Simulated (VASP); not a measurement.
# HfO2 (Fm-3m) in VASP: a series of runs, part 2 of 2

VASP 6.6.1. Earlier steps stand in the parts before.

## 3. Vibrations by perturbation theory, PBEsol

This run uses another cell than the first one, of 10.57 Å³/atom.

INCAR reads:

```
  ALGO = Normal
  EDIFF = 1E-8
  ENCUT = 520
  GGA = PS
  IBRION = 8
  ISIF = 2
  ISMEAR = 0
  LASPH = T
  LCHARG = T
  LEPSILON = T
  LREAL = F
  LWAVE = F
  NELM = 100
  NSW = 1
  PREC = Accurate
  SIGMA = 0.01
```

KPOINTS reads:

```
k-points
0
Gamma
  8 8 8
```

POSCAR reads:

```
HfO2
1.0
    0.0000000000      2.5125949983      2.5125949983
    2.5125949983      0.0000000000      2.5125949983
    2.5125949983      2.5125949983      0.0000000000
Hf O
1 2
Direct
    0.0000000000      0.0000000000      0.0000000000
    0.2500000000      0.2500000000      0.2500000000
    0.7500000000      0.7500000000      0.7500000000
```

Potentials or basis: VASP PAW PBE potentials, release 64 (Hf_pv, O).

Started as:

```
cat potpaw_PBE.64/Hf_pv/POTCAR potpaw_PBE.64/O/POTCAR > POTCAR
mpirun -np 1 vasp_std > vasp.out
```

OUTCAR:

```text
EDIFF = 1E-8
   ENCUT = 520
   GGA = PS
   IBRION = 8
   ISIF = 2
   ISMEAR = 0
   LASPH = T
   LEPSILON = T
   LREAL = F
   NELM = 100
   NSW = 1
   PREC = Accurate

 ion  position               nearest neighbor table
   1  0.000  0.000  0.000-   3 2.18   3 2.18   3 2.18   2 2.18   3 2.18   2 2.18   2 2.18   2 2.18

   2  0.250  0.250  0.250-   1 2.18   1 2.18   1 2.18   1 2.18
   3  0.750  0.750  0.750-   1 2.18   1 2.18   1 2.18   1 2.18

  LATTYP: Found a face centered cubic cell.
 ALAT       =     5.0251899966

  Lattice vectors:

 A1 = (   0.0000000000,   2.5125949983,   2.5125949983)
 A2 = (   2.5125949983,   0.0000000000,   2.5125949983)
 A3 = (   2.5125949983,   2.5125949983,   0.0000000000)

Analysis of symmetry for initial positions (statically):
=====================================================================
 Subroutine PRICEL returns:
 Original cell was already a primitive cell.

 Routine SETGRP: Setting up the symmetry group for a
 face centered cubic supercell.

 Subroutine GETGRP returns: Found 48 space group operations
 (whereof 48 operations were pure point group operations)
 out of a pool of 48 trial point group operations.

The static configuration has the point symmetry O_h .

Analysis of symmetry for dynamics (positions and initial velocities):
=====================================================================
 Subroutine PRICEL returns:
 Original cell was already a primitive cell.

 Routine SETGRP: Setting up the symmetry group for a
 face centered cubic supercell.

 Subroutine GETGRP returns: Found 48 space group operations
 (whereof 48 operations were pure point group operations)
 out of a pool of 48 trial point group operations.

The dynamic configuration has the point symmetry O_h .

 Subroutine INISYM returns: Found 48 space group operations
 (whereof 48 operations are pure point group operations),
 and found     1 'primitive' translations

----------------------------------------------------------------------------------------

                                     Primitive cell

  volume of cell :      31.7247

  direct lattice vectors                    reciprocal lattice vectors
     0.000000000  2.512594998  2.512594998    -0.198997451  0.198997451  0.198997451
     2.512594998  0.000000000  2.512594998     0.198997451 -0.198997451  0.198997451
     2.512594998  2.512594998  0.000000000     0.198997451  0.198997451 -0.198997451

[... 643 lines left out ...]

 Free energy of the ion-electron system (eV)
  ---------------------------------------------------
  ---------------------------------------------------
  free energy    TOTEN  =        -0.36582932 eV

  energy without entropy =       -0.36582932

------------------------ aborting loop because EDIFF is reached ----------------------------------------

 INTERNAL STRAIN TENSOR  FOR ION    2  DIRECTION 1   (eV/Angst):
 -----------------------------------------------------------------------------
    -0.00103  0.00000  0.00000
     0.00000  0.00068 -7.92040
     0.00000 -7.92040  0.00068

 MACROSCOPIC STATIC DIELECTRIC TENSOR (including local field effects in DFT)
 ------------------------------------------------------
           5.316291     0.000000     0.000000
           0.000000     5.316291    -0.000000
          -0.000000     0.000000     5.316291
 ------------------------------------------------------

 PIEZOELECTRIC TENSOR (including local field effects)  for field in x, y, z        (e  Angst)
          XX          YY          ZZ          XY          YZ          ZX
  --------------------------------------------------------------------------------
  x     0.00000     0.00000     0.00000     0.00000     0.00000     0.00000
  y     0.00000     0.00000     0.00000     0.00000     0.00000     0.00000
  z     0.00000     0.00000     0.00000     0.00000     0.00000     0.00000

 PIEZOELECTRIC TENSOR (including local field effects)  for field in x, y, z        (C/m^2)
          XX          YY          ZZ          XY          YZ          ZX
  --------------------------------------------------------------------------------
  x     0.00000     0.00000     0.00000     0.00000     0.00000     0.00000
  y     0.00000     0.00000     0.00000     0.00000     0.00000     0.00000
  z     0.00000     0.00000     0.00000     0.00000     0.00000     0.00000

 BORN EFFECTIVE CHARGES (including local field effects) (in |e|, cummulative output)
 ---------------------------------------------------------------------------------
 ion    1
    1     5.52724     0.00000     0.00000
    2     0.00000     5.52724     0.00000
    3     0.00000     0.00000     5.52724
 ion    2
    1    -2.76362     0.00000     0.00000
    2     0.00000    -2.76362     0.00000
    3     0.00000     0.00000    -2.76362
 ion    3
    1    -2.76362     0.00000     0.00000
    2     0.00000    -2.76362     0.00000
    3     0.00000     0.00000    -2.76362

 INTERNAL STRAIN TENSOR FOR ION    3 for displacements in x,y,z  (eV/Angst):
          X           Y           Z          XY          YZ          ZX
  --------------------------------------------------------------------------------
  x    -0.00000    -0.00000    -0.00000     0.00000     7.92040     0.00000
  y    -0.00000    -0.00000    -0.00000     0.00000     0.00000     7.92040
  z    -0.00000    -0.00000    -0.00000     7.92040     0.00000     0.00000

 SECOND DERIVATIVES (NOT SYMMETRIZED)
 ------------------------------------
               1X          1Y          1Z          2X          2Y          2Z          3X          3Y          3Z
  1X    -5.970299    0.000000    0.000000    2.985149    0.000000    0.000000    2.985149    0.000000    0.000000
  1Y     0.000000   -5.970299    0.000000    0.000000    2.985149    0.000000    0.000000    2.985149    0.000000
  1Z     0.000000    0.000000   -5.970299    0.000000    0.000000    2.985149    0.000000    0.000000    2.985149
  2X     2.974421    0.000000    0.000000  -11.617583    0.000000    0.000000    8.643162    0.000000    0.000000
  2Y     0.000000    2.974421    0.000000    0.000000  -11.617583    0.000000    0.000000    8.643162    0.000000
  2Z     0.000000    0.000000    2.974421    0.000000    0.000000  -11.617583    0.000000    0.000000    8.643162
  3X     2.974421    0.000000    0.000000    8.643162    0.000000    0.000000  -11.617583    0.000000    0.000000
  3Y     0.000000    2.974421    0.000000    0.000000    8.643162    0.000000    0.000000  -11.617583    0.000000
  3Z     0.000000    0.000000    2.974421    0.000000    0.000000    8.643162    0.000000    0.000000  -11.617583

 Eigenvectors and eigenvalues of the dynamical matrix
 ----------------------------------------------------

   1 f  =   17.592131 THz   110.534619 2PiTHz  586.810323 cm-1    72.755175 meV
             X         Y         Z           dx          dy          dz
      0.000000  0.000000  0.000000    -0.000000    0.000000    0.000000
      1.256297  1.256297  1.256297    -0.707098   -0.003506   -0.000000
      3.768892  3.768892  3.768892     0.707098    0.003506    0.000000
[... 43 lines left out ...]
   9 f/i=    0.004738 THz     0.029772 2PiTHz    0.158055 cm-1     0.019596 meV
             X         Y         Z           dx          dy          dz
      0.000000  0.000000  0.000000     0.131411    0.287136   -0.864750
      1.256297  1.256297  1.256297     0.039416    0.086124   -0.259374
      3.768892  3.768892  3.768892     0.039416    0.086124   -0.259374

--------------------------------------------------------------------------------------------------------

 MACROSCOPIC STATIC DIELECTRIC TENSOR IONIC CONTRIBUTION
 ------------------------------------------------------
          29.221932    -0.000000    -0.000000
          -0.000000    29.221932    -0.000000
          -0.000000    -0.000000    29.221932
 ------------------------------------------------------

 ELASTIC MODULI CONTR FROM IONIC RELAXATION (kBar)
 Direction    XX          YY          ZZ          XY          YZ          ZX
 --------------------------------------------------------------------------------
 XX          -0.0000     -0.0000     -0.0000      0.0000      0.0000      0.0000
 YY          -0.0000     -0.0000     -0.0000      0.0000      0.0000      0.0000
 ZZ          -0.0000     -0.0000     -0.0000      0.0000      0.0000      0.0000
 XY           0.0000      0.0000      0.0000   -312.7391      0.0000     -0.0000
 YZ           0.0000      0.0000      0.0000      0.0000   -312.7391      0.0000
 ZX           0.0000      0.0000      0.0000     -0.0000      0.0000   -312.7391
 --------------------------------------------------------------------------------

 PIEZOELECTRIC TENSOR IONIC CONTR  for field in x, y, z        (C/m^2)
          XX          YY          ZZ          XY          YZ          ZX
  --------------------------------------------------------------------------------
  x     0.00000    -0.00000     0.00000    -0.00000    -0.00000     0.00000
  y     0.00000    -0.00000    -0.00000    -0.00000    -0.00000     0.00000
  z     0.00000     0.00000     0.00000    -0.00000    -0.00000    -0.00000
```

Run time: 6.6 min. Hardware: 1 thread of AMD EPYC 7R43 (Zen 3), shared host; peak memory 0.25 GiB.

What came out:

* Electronic dielectric tensor (diagonal): 5.32
* Born charges (mean of the diagonal): Hf +5.53; O -2.76 e
* Highest phonon frequency at Γ, LO-TO splitting left out: 587 cm⁻¹

Phonon frequencies in cm⁻¹ (negative: imaginary):
```tsv
q point	frequencies
(0.000, 0.000, 0.000)	0 0 0 244 244 244 587 587 587
```

Electronic dielectric tensor:
```
5.32 0.00 0.00
0.00 5.32 0.00
0.00 0.00 5.32
```

Born effective charge tensors (e):
atom 1, Hf
```
5.53 0.00 0.00
0.00 5.53 0.00
0.00 0.00 5.53
```
atom 2, O
```
-2.76  0.00  0.00
 0.00 -2.76  0.00
 0.00  0.00 -2.76
```
atom 3, O
```
-2.76  0.00  0.00
 0.00 -2.76  0.00
 0.00  0.00 -2.76
```

Caveat: the PAW data sets were made with another functional, which shifts forces and pressure a little; spin-orbit coupling is left out, which moves the levels of the heavy elements.
